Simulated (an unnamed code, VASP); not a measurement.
One calculation of Al2Ru, two programs

```
CELL_PARAMETERS angstrom
4.70114 0.00000 0.00000
0.00000 -3.98765 4.38508
0.00000 -3.98765 -4.38508
ATOMIC_POSITIONS crystal
Al 0.75000 0.67105 0.17105
Al 0.25000 0.17105 0.67105
Al 0.75000 0.32895 0.82895
Al 0.25000 0.82895 0.32895
Al 0.00000 0.82895 0.82895
Al 0.50000 0.32895 0.32895
Al 0.00000 0.17105 0.17105
Al 0.50000 0.67105 0.67105
Ru 0.25000 0.50000 0.00000
Ru 0.75000 0.00000 0.50000
Ru 0.00000 0.50000 0.50000
Ru 0.50000 0.00000 0.00000
```

Alike in both runs: task relaxation of cell and atoms; functional PBEsol; k mesh 8 × 6 × 6; occupations gaussian, width 0.1 eV; no spin polarisation.

```csv
,VASP,unnamed code
version,VASP 6.6.1,unnamed code
potentials or method,"VASP PAW PBE potentials, release 64 (Al, Ru_pv)","scalar-relativistic, plane waves, PAW"
plane-wave cutoff (eV),500,420
valence electrons in the cell,80,88
```

```tsv
	VASP	unnamed code	unnamed code less VASP
gap on the k mesh at the Fermi level, each at its own relaxed structure (eV)	0.08	0.08	0.000
relaxed volume (Å³/atom)	13.70	13.70	0.000
relaxed length of the cell vector where the two differ most in proportion (Å)	4.701	4.701	0.0000
```

VASP's potentials were made for PBE, not for PBEsol. VASP's potentials hold 80 valence electrons a cell and the unnamed code's 88, so a difference there can come from the potentials and not from the codes.

Noted on VASP's run: the relaxation stopped at its first step, so nothing moved.

Time and hardware:

- unnamed code: 55 s of wall time on 2 threads of an Intel Xeon at 2.7 GHz, started by `dft run input.yaml --threads 2 --pin off --max-ram 5120MiB --backend cpu --events-out ev --progress --plain --runs-dir out`.

Each run was timed once on a host shared with other jobs, which can slow it. The unnamed code's time covers its whole relaxation, of 2 steps. The unnamed code was a development build.
